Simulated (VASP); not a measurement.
Here is a VASP 6.6.1 calculation.

Contents of INCAR:

```
SYSTEM = SbS4
ALGO = Normal
EDIFF = 1E-7
ENCUT = 520
GGA = PE
ISIF = 2
ISMEAR = 0
IVDW = 12
LASPH = .TRUE.
LCHARG = .TRUE.
LELF = .TRUE.
LREAL = .FALSE.
LVHAR = .TRUE.
LWAVE = .FALSE.
NBANDS = 22
NELM = 100
PREC = Accurate
SIGMA = 0.1
```

KPOINTS

```
k-points
0
G
  4 4 4
  0 0 0
```

The input POSCAR:

```
SbS4
1.0
    4.7542716765      0.0000000000      0.0000000000
    0.0000000000      4.7542716765      0.0000000000
    0.0000000000      0.0000000000      4.7542716765
Sb S
1 4
Direct
    0.0000000000      0.0000000000      0.0000000000
    0.2930009612      0.2930009612      0.2930009612
    0.2930009612      0.7069990388      0.7069990388
    0.7069990388      0.2930009612      0.7069990388
    0.7069990388      0.7069990388      0.2930009612
```

Potentials or basis: VASP PAW PBE potentials, release 64 (Sb, S).

Run with:

```sh
$ cat potpaw_PBE.64/Sb/POTCAR potpaw_PBE.64/S/POTCAR > POTCAR
$ mpirun -np 1 vasp_std > vasp.out
```

(1) Predict the dispersion energy per atom.

(2) Estimate the band gap on the k mesh.

(3) What does it give for the pressure?

## Answers

(1) -0.350 eV.

(2) zero (an odd number of electrons rules out a gap without spin polarisation).

(3) -0.2 GPa.

Caveat: the cell differs from its parent crystal (atoms taken out, then relaxed in part); spin-orbit coupling is left out, which moves the levels of the heavy elements; an odd number of electrons without spin polarisation forces a metal; a magnetic or distorted state may lie lower.

The PBE+D3(BJ) single point behind this (5 atoms in its input) needed 20 s of wall time on one MPI rank of Intel Xeon Platinum 8259CL (Skylake/Cascade Lake). The host was shared with other jobs.
